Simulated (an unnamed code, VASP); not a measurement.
BiP: VASP beside the unnamed code

Contents of INCAR:

```
SYSTEM = BiP
PREC     = Accurate       ! precision mode
ENCUT    = 450            ! plane-wave cutoff, eV
EDIFF    = 1E-7           ! SCF threshold, eV
ISMEAR   = 0              ! smearing method
SIGMA    = 0.02           ! smearing width, eV
LREAL    = .False.        ! projectors in reciprocal space
LASPH    = .True.         ! aspherical terms in the spheres
NELM     = 120            ! most SCF steps
ALGO     = Normal         ! electronic algorithm
ISIF     = 2              ! what is computed and relaxed
LWAVE    = .False.        ! write WAVECAR
LCHARG   = .False.        ! write CHGCAR
LDIPOL   = .True.       
IDIPOL   = 3            
DIPOL    = 0.5 0.5 0.500
GGA      = PE             ! functional
IVDW     = 12             ! dispersion correction
IBRION   = 2              ! ionic algorithm
NSW      = 60             ! ionic steps
EDIFFG   = -0.01          ! ionic threshold
GGA_COMPAT= .False.      
NELMIN   = 4            
NELMDL   = -8
```

Contents of KPOINTS:

```
regular mesh
0
Gamma
  9 9 1
  0 0 0
```

Contents of POSCAR:

```
BiP
1.0
    4.1071561708      0.0000000000      0.0000000000
   -2.0535780854      3.5569015812      0.0000000000
    0.0000000000      0.0000000000     28.0000000000
P Bi
1 1
Direct
    0.3333333333      0.6666666667      0.5265647300
    0.6666666667      0.3333333333      0.4734352700
```

Input for the unnamed code:

```yaml
crystal:
  lattice:
    - [4.1071561708, 0.0, 0.0]
    - [-2.0535780854, 3.5569015812, 0.0]
    - [0.0, 0.0, 28.0]
  atoms:
    - { symbol: P, position: [0.3333333333, 0.6666666667, 0.52656473] }
    - { symbol: Bi, position: [0.6666666667, 0.3333333333, 0.47343527] }
  periodic: [true, true, false]
basis:
  ecutwfc: 420
kpoints:
  mp_grid: { grid: [9, 9, 1] }
  band_path:
    path:
      - [0, 0, 0]
      - [0.5, 0, 0]
      - [0.333333333333, 0.333333333333, 0]
      - [0, 0, 0]
    npoints: 8
hamiltonian:
  xc: pbe
  dispersion: d3bj
scf:
  occupations: { method: gaussian, width: 0.02 }
output:
  forces: true
  stress: true
  eigenvalues: true
relax:
  adjacent_minimum: "off"
  f_tol: 0.01
  max_steps: 40
```

Change from the starting cell: biaxial strain +0.070, atoms relaxed.

Alike in both runs: task relaxation of the atoms; functional PBE; dispersion D3(BJ); k mesh 9 × 9 × 1; occupations gaussian, width 0.02 eV; no spin polarisation.

```csv
,VASP,unnamed code
version,VASP 6.6.1,unnamed code
potentials or method,"VASP PAW PBE potentials, release 64 (P, Bi_d)","scalar-relativistic, plane waves, PAW"
plane-wave cutoff (eV),450,420
valence electrons in the cell,20,20
```

|  | VASP | unnamed code | unnamed code less VASP |
| --- | --- | --- | --- |
| gap on the k mesh at the Fermi level, each at its own relaxed structure (eV) | 0.60 | 0.60 | 0.000 |

The unnamed code's warnings: stress scf threshold loose.

Neither program's run includes spin-orbit coupling.
